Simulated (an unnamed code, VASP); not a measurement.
**One calculation of Bi, two programs**

The input POSCAR:

```
Bi
1.0
   -1.9814305318      1.9814305318      1.9814305318
    1.9814305318     -1.9814305318      1.9814305318
    1.9814305318      1.9814305318     -1.9814305318
Bi
1
Direct
    0.0000000000      0.0000000000      0.0000000000
```

The input INCAR.step1:

```
ALGO = Normal
EDIFF = 1E-5
EDIFFG = -0.005
ENCUT = 500
GGA = PE
GGA_COMPAT = F
IBRION = 2
ISIF = 3
ISMEAR = -1
KPAR = 8
LASPH = T
LCHARG = F
LREAL = F
LWAVE = T
NBANDS = 14
NELM = 120
NELMIN = 4
NSW = 100
PREC = Accurate
SIGMA = 0.05
```

File INCAR.step2:

```
AEXX = 0.25
ALGO = Normal
EDIFF = 1E-7
EDIFFG = -0.01
ENCUT = 500
GGA = PS
GGA_COMPAT = F
HFSCREEN = 0.207
IBRION = 2
ISIF = 3
ISMEAR = -1
ISTART = 1
KPAR = 8
LASPH = T
LCHARG = F
LHFCALC = T
LREAL = F
LWAVE = F
NELM = 120
NELMIN = 4
NSW = 60
PREC = Accurate
PRECFOCK = Normal
SIGMA = 0.05
```

KPOINTS

```
k-points
0
Gamma
  5 5 5
```

File input.yaml:

```yaml
crystal:
  lattice:
    - [-1.9814305318, 1.9814305318, 1.9814305318]
    - [1.9814305318, -1.9814305318, 1.9814305318]
    - [1.9814305318, 1.9814305318, -1.9814305318]
  atoms:
    - { symbol: Bi, position: [0.0, 0.0, 0.0] }
hamiltonian:
  xc:
    exchange: hjs_pbesol
    correlation: pbesol
    exx: { coeff: 0.25, omega: 0.207 }
  pseudopotentials: { kind: paw }
kpoints:
  mp_grid: { grid: [5, 5, 5] }
scf:
  occupations: { method: fermi_dirac, width: 0.05 }
output:
  forces: true
  stress: true
  write_density: true
  write_potential: true
  elf: true
  volumetric_format: npy
relax:
  f_tol: 0.01
  max_steps: 40
  cell: { stress_tol: 0.05 }
```

Alike in both runs: task relaxation of cell and atoms; functional PBEsol-based screened hybrid with a share of 0.25 of exact exchange and HFSCREEN = 0.207; k mesh 5 × 5 × 5; occupations fermi-dirac, width 0.05 eV; no spin polarisation.

|  | VASP | unnamed code |
| --- | --- | --- |
| version | VASP 6.6.1 | unnamed code |
| potentials or method | VASP PAW PBE potentials, release 64 (Bi_d) | unnamed-code PAW |
| plane-wave cutoff (eV) | 500 | 420 |
| valence electrons in the cell | 15 | 15 |

The unnamed code gave:

```
gap on the k mesh at the Fermi level, each at its own relaxed structure (eV)  : none
relaxed volume (Å³/atom)                                                      : 29.08
relaxed length of the cell vector where the two differ most in proportion (Å) : 3.356
```

**Question.** What did VASP give for the same quantities?

**Answer.** gap on the k mesh at the Fermi level, each at its own relaxed structure (eV): none; relaxed volume (Å³/atom): 29.18; relaxed length of the cell vector where the two differ most in proportion (Å): 3.359.

VASP's potentials were made for PBE, not for PBEsol-based screened hybrid. A gap of «none» marks a metal or a gap that the smearing closes.

The k mesh is coarse, so the values compare programs but aren't converged. Spin-orbit coupling is off throughout. Noted on the unnamed code's run: the plane-wave basis is chosen anew once the cell has moved, so the energies of steps on either side of that aren't comparable.

How long it took:

|  | VASP | unnamed code |
| --- | --- | --- |
| wall time | not given | 23 s |
| run on | 8 cores (one MPI rank each) | 2 threads |
| processor | Intel Xeon Platinum 8375C (Ice Lake) | Intel Xeon at 2.7 GHz |
| launch command | `mpirun -np 8 vasp_std > vasp.out` | `dft run input.yaml --threads 2 --pin off --max-ram 5632MiB --backend cpu --events-out ev --progress --plain --runs-dir out` |

Each time is that of a single run on a shared host, so it is rough. The unnamed code's time covers its whole relaxation, of 3 steps. The unnamed code was a development build.
